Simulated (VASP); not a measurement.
A run of VASP 6.6.1 is set up as follows.

INCAR

```
SYSTEM = C30O
PREC = Accurate
ENCUT = 520
EDIFF = 1E-6
ISMEAR = -1
SIGMA = 0.01
LREAL = Auto
LASPH = .True.
NELM = 120
ALGO = Normal
ISIF = 2
LWAVE = .False.
LCHARG = .False.
GGA = PE
NBANDS = 84
NELECT = 127.0
GGA_COMPAT = .False.
```

The input KPOINTS:

```
Automatic mesh
0
Gamma
  1 1 1
  0.25 0.25 0.25
```

File POSCAR:

```
C30O
1.0
   -3.5716218700      3.5716218700      3.5716218700
    3.5716218700     -3.5716218700      3.5716218700
    3.5716218700      3.5716218700     -3.5716218700
C O
30 1
Direct
    0.0017324524      0.0030197804      0.0022129513
   -0.0009529693      0.2499554687      0.7468372384
   -0.0019107154      0.4968723242      0.4934182582
   -0.0026842502      0.7451572596      0.2482140173
    0.2492076133     -0.0011758601      0.7465541242
    0.2462827687      0.2560664315      0.4909106124
    0.2477324115      0.7451699919     -0.0022602201
    0.4981635317      0.0373676385      0.4986298906
    0.4904607245      0.2560692782      0.2467468261
    0.4929882888      0.4968615667     -0.0014352724
    0.5084242155      0.7463157155      0.7550362294
    0.7460866705     -0.0011886209      0.2496702815
    0.7464007855      0.2499586443     -0.0004683018
    0.7515263727      0.5013450454      0.7519825595
    0.7544548930      0.7463090884      0.5088526033
    0.0002233308      0.0002288508      0.7499677935
   -0.0035565264      0.2472888272      0.4934052521
   -0.0244700648      0.4959246827      0.2440596416
   -0.0022868037      0.7475891926     -0.0018072739
    0.2543300180     -0.0043220935      0.4970476415
    0.2463921153      0.2343048090      0.2468489164
    0.2435731414      0.4958896381     -0.0240539694
    0.2502620361      0.7495180749      0.7431376585
    0.4965790939     -0.0043376978      0.2547908596
    0.4929700887      0.2472919044     -0.0030765105
    0.5001957454      0.4970659199      0.7515206707
    0.7494983155      0.0002188322      0.0006964439
    0.7459975015      0.2490879256      0.7464672332
    0.7510262786      0.4970626124      0.5006148289
    0.7426144694      0.7494899734      0.2507537717
    0.5197357814      0.7176143083      0.5202539479
```

Potentials or basis: VASP PAW PBE potentials, release 64 (C, O).

Command:

```bash
$ cat potpaw_PBE.64/C/POTCAR potpaw_PBE.64/O/POTCAR > POTCAR
$ mpirun -np 1 vasp_std > vasp.out
```

Problem. Predict the largest force.

Solution. 0.134 eV/Å.

Forces in eV/Å, atoms in the order of the input:
```
C    0.007 -0.020  0.010
C   -0.006 -0.011 -0.014
C    0.004  0.013  0.008
C    0.003 -0.013  0.004
C   -0.007 -0.004  0.003
C    0.006  0.015 -0.007
C    0.006 -0.002 -0.004
C   -0.019  0.025 -0.017
C   -0.008  0.013  0.003
C    0.009  0.008 -0.002
C    0.110  0.003 -0.062
C    0.003  0.001 -0.009
C   -0.015 -0.012 -0.003
C    0.003  0.004  0.002
C   -0.066  0.016  0.116
C   -0.005 -0.007 -0.003
C   -0.001  0.002  0.003
C   -0.022  0.012  0.010
C    0.000 -0.006  0.005
C    0.014 -0.012 -0.009
C    0.023 -0.023  0.024
C    0.016  0.013 -0.018
C   -0.015  0.012  0.005
C   -0.009 -0.016  0.016
C    0.005 -0.002 -0.003
C   -0.025  0.017 -0.022
C    0.001 -0.003 -0.005
C    0.001  0.013  0.003
C   -0.014  0.021 -0.029
C    0.001  0.010 -0.002
O    0.001 -0.066  0.000
```

Caveat: the k points lie up to 1.24 Å⁻¹ apart, too coarse for converged energies and pressures of a metal; the cell carries a net charge on a neutralising background, which shifts energy and pressure; an odd number of electrons without spin polarisation forces a metal; a magnetic or distorted state may lie lower.

Run time: the PBE single point behind this (31 atoms in its input) took 48 s on one MPI rank of Intel Xeon (Emerald Rapids). The host was shared with other jobs.
